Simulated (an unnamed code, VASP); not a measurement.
# Two plane-wave programs on MnS

File INCAR:

```
  ALGO = Normal
  EDIFF = 1E-7
  EDIFFG = -0.01
  ENCUT = 600
  GGA = PS
  IBRION = 2
  ISIF = 3
  ISMEAR = -1
  ISPIN = 2
  LASPH = True
  LCHARG = False
  LMAXMIX = 4
  LORBIT = 11
  LREAL = False
  LWAVE = False
  MAGMOM = 4 0
  NELM = 150
  NSW = 60
  PREC = Accurate
  SIGMA = 0.05
```

Contents of KPOINTS:

```
k-points
0
Gamma
  9 9 9
```

Contents of POSCAR:

```
MnS
1.0
    0.0000000000      2.6045000000      2.6045000000
    2.6045000000      0.0000000000      2.6045000000
    2.6045000000      2.6045000000      0.0000000000
Mn S
1 1
Direct
    0.0000000000      0.0000000000      0.0000000000
    0.5000000000      0.5000000000      0.5000000000
```

The input input.yaml:

```yaml
crystal:
  lattice:
    - [0.0, 2.6045, 2.6045]
    - [2.6045, 0.0, 2.6045]
    - [2.6045, 2.6045, 0.0]
  atoms:
    - { symbol: Mn, position: [0.0, 0.0, 0.0], spin: 4.0 }
    - { symbol: S, position: [0.5, 0.5, 0.5] }
hamiltonian:
  xc: pbesol
  pseudopotentials: { kind: paw }
magnetization:
  spin_polarized: true
kpoints:
  mp_grid: { grid: [9, 9, 9] }
scf:
  occupations: { method: fermi_dirac, width: 0.05 }
output:
  forces: true
  stress: true
  write_density: true
  write_potential: true
  elf: true
  volumetric_format: npy
relax:
  f_tol: 0.01
  max_steps: 40
  cell: { stress_tol: 0.05 }
```

Alike in both runs: task relaxation of cell and atoms; functional PBEsol; k mesh 9 × 9 × 9; occupations fermi-dirac, width 0.05 eV; collinear spin.

|  | VASP | unnamed code |
| --- | --- | --- |
| version | VASP 6.6.1 | unnamed code |
| potentials or method | VASP PAW PBE potentials, release 64 (Mn_pv, S) | unnamed-code PAW |
| plane-wave cutoff (eV) | 600 | 420 |
| valence electrons in the cell | 19 | 21 |

```tsv
	VASP	unnamed code	unnamed code less VASP
gap on the k mesh at the Fermi level, each at its own relaxed structure (eV)	none	none	-
net moment per atom (μB)	2.00	1.99	-0.005
size of the moment on the site where the two differ most (μB)	3.71	3.58	-0.127
relaxed volume (Å³/atom)	14.90	14.85	-0.052
relaxed length of the cell vector where the two differ most in proportion (Å)	3.480	3.476	-0.0040
```

VASP's potentials were made for PBE, not for PBEsol. Site moments also hang on the region over which each program counts them. A gap of «none» marks a metal or a gap that the smearing closes. VASP's potentials hold 19 valence electrons a cell and the unnamed code's 21, so a difference there can come from the potentials and not from the codes.

Noted on VASP's run: the volume moved by over 15 %. Noted on the unnamed code's run: the volume moved by over 15 %; the plane-wave basis is chosen anew once the cell has moved, so the energies of steps on either side of that aren't comparable.

Run times:

- unnamed code: 6.5 s of wall time on 2 threads of an Arm Neoverse V1, started by `dft run input.yaml --threads 2 --pin off --max-ram 5632MiB --backend cpu --events-out ev --progress --plain --runs-dir out`.

Each run was timed once on a shared host, so it is rough. The unnamed code's time covers its whole relaxation, of 4 steps. The unnamed code was a development build.
